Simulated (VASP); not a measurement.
**MgSe: G0W0 quasiparticle levels with PBE**

The system is MgSe.

```xyz
2
Lattice="0.0000 2.9735 2.9735 2.9735 0.0000 2.9735 2.9735 2.9735 0.0000" Properties=species:S:1:pos:R:3 pbc="T T T"
Mg    0.0000    0.0000    0.0000
Se    1.4868    1.4868    1.4868
```

| Quantity | Value |
| --- | --- |
| Program | VASP 6.6.1 |
| Task | G0W0 quasiparticle levels |
| Functional | PBE |
| Potentials or basis | VASP PAW PBE potentials, release 64 (Mg_GW, Se_GW) |
| Cutoff | 500 eV |
| k mesh | 4 × 4 × 4 |
| Occupations | gaussian, width 0.01 eV |
| Spin | no spin polarisation |
| Dipole correction | no |
| GW scheme | G0W0 |
| GW iterations | 1 |
| Cutoff of the response function | 150 |
| Frequency points | 96 |
| Empty bands | 219 |
| Further INCAR settings | ALGO = EVGW0; EDIFF = 1e-08; NBANDS = 223 |

```
Quasiparticle gap                                   : 4.17 eV
Least direct quasiparticle gap                      : 4.17 eV
Band gap of the starting levels on the mesh         : 2.62 eV
Least direct gap of the starting levels on the mesh : 2.62 eV
```

Run time: 2.6 min on 1 thread of Intel(R) Xeon(R) 6975P-C (Granite Rapids), on a shared host, peak memory 0.63 GiB.

Caveat: the k points lie up to 0.46 Å⁻¹ apart; bands, screening cutoff and mesh are small and nothing is extrapolated, so the quasiparticle values aren't converged; the structure was generated, so it needn't be the stable form of MgSe.
